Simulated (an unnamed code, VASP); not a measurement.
**Li2Se in VASP and in the unnamed code**

File POSCAR:

```
Li2Se
1.0
    0.0000000000      2.9935209417      2.9935209417
    2.9935209417      0.0000000000      2.9935209417
    2.9935209417      2.9935209417      0.0000000000
Se Li
1 2
Direct
    0.0000000000      0.0000000000      0.0000000000
    0.2500000000      0.2500000000      0.2500000000
    0.7500000000      0.7500000000      0.7500000000
```

The input INCAR.step1:

```
SYSTEM = Li2Se
ALGO = Normal
EDIFF = 1E-5
ENCUT = 650
GGA = PE
GGA_COMPAT = .FALSE.
ISIF = 2
ISMEAR = 0
LASPH = .TRUE.
LCHARG = .FALSE.
LREAL = .FALSE.
LWAVE = .TRUE.
NBANDS = 13
NELM = 120
PREC = Accurate
SIGMA = 0.01
```

The input INCAR.step2:

```
SYSTEM = Li2Se
AEXX = 0.25
ALGO = Normal
EDIFF = 1E-6
ENCUT = 650
GGA = PE
GGA_COMPAT = .FALSE.
ISIF = 2
ISMEAR = 0
ISTART = 1
LASPH = .TRUE.
LCHARG = .FALSE.
LHFCALC = .TRUE.
LREAL = .FALSE.
LWAVE = .FALSE.
NBANDS = 13
NELM = 120
PREC = Accurate
PRECFOCK = Normal
SIGMA = 0.01
```

The input KPOINTS:

```
k-points
0
G
  6 6 6
  0 0 0
```

Input for the unnamed code:

```yaml
crystal:
  lattice:
    - [0.0, 2.9935209417, 2.9935209417]
    - [2.9935209417, 0.0, 2.9935209417]
    - [2.9935209417, 2.9935209417, 0.0]
  atoms:
    - { symbol: Se, position: [0.0, 0.0, 0.0] }
    - { symbol: Li, position: [0.25, 0.25, 0.25] }
    - { symbol: Li, position: [0.75, 0.75, 0.75] }
kpoints:
  mp_grid: { grid: [6, 6, 6] }
  band_path:
    path:
      - [0.0, 0.0, 0.0]
      - [0.5, 0.0, 0.5]
      - [0.625, 0.25, 0.625]
      - [0.375, 0.375, 0.75]
      - [0.5, 0.5, 0.5]
      - [0.5, 0.25, 0.75]
      - [0.0, 0.5, 0.5]
    npoints: 1
hamiltonian:
  xc: pbe0
scf:
  occupations: { method: fixed }
  n_extra_bands: 4
output:
  forces: true
  stress: true
  eigenvalues: true
```

Alike in both runs: task single point; functional PBE0; k mesh 6 × 6 × 6; no spin polarisation.

```csv
,VASP,unnamed code
version,VASP 6.6.1,unnamed code
potentials or method,"VASP PAW PBE potentials, release 64 (Se, Li_sv)","plane waves, PAW"
plane-wave cutoff (eV),650,420
occupations,"gaussian, width 0.01 eV",fixed
valence electrons in the cell,12,22
```

```tsv
	VASP	unnamed code	unnamed code less VASP
gap on the k mesh at the Fermi level (eV)	4.50	4.48	-0.020
pressure (GPa)	-0.6	-0.3	+0.25
```

VASP's potentials hold 12 valence electrons a cell and the unnamed code's 22, so a difference there can come from the potentials and not from the codes. The unnamed code's warnings: stress exchange threshold loose, stress scf threshold loose.

Run times:

|  | VASP | unnamed code |
| --- | --- | --- |
| wall time | not given | 112 s |
| run on | 1 core | 2 threads |
| processor | Intel Xeon Platinum 8259CL (Skylake/Cascade Lake) | Arm Neoverse N1 |
| launch command | `mpirun -np 1 vasp_std > vasp.out` | `dft run input.yaml --threads 2 --pin off --max-ram 2211MiB --backend cpu --events-out ev --progress --plain --runs-dir out` |

Each time is that of a single run on a host shared with other jobs, which can slow it. A run may also have computed things that aren't shown. The unnamed code was a development build. These times show the scale of the cost.
